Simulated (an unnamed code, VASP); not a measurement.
I in VASP and in the unnamed code

```
CELL_PARAMETERS angstrom
3.56694 -2.15638 0.00000
3.56694 2.15638 0.00000
0.00000 0.00000 9.54084
ATOMIC_POSITIONS crystal
I 0.82119 0.17881 0.12308
I 0.17881 0.82119 0.87692
I 0.32119 0.67881 0.37692
I 0.67881 0.32119 0.62308
```

Alike in both runs: functional LDA; k mesh 12 × 12 × 6; occupations gaussian, width 0.05 eV; no spin polarisation.

The unnamed code relaxed the structure, and its values are those at the end. VASP's run is a single point on that final structure, the one shown.

|  | VASP | unnamed code |
| --- | --- | --- |
| version | VASP 6.6.1 | unnamed code |
| potentials or method | VASP PAW LDA potentials, release 64 (I) | scalar-relativistic, plane waves, PAW |
| plane-wave cutoff (eV) | 520 | 600 |
| valence electrons in the cell | 28 | 68 |

```tsv
	VASP	unnamed code	unnamed code less VASP
gap on the k mesh at the Fermi level (eV)	0.71	0.71	-0.006
least direct gap on the mesh (eV)	0.96	0.96	-0.002
pressure (GPa)	0.0	0.0	0.00
rms of the force components (eV/Å)	0.005	0.002	-0.0032
```

LDA's correlation is that of Perdew and Zunger in VASP and of Perdew and Wang (1992) in the unnamed code. VASP's potentials hold 28 valence electrons a cell and the unnamed code's 68, so a difference there can come from the potentials and not from the codes.

Neither program's run includes spin-orbit coupling.
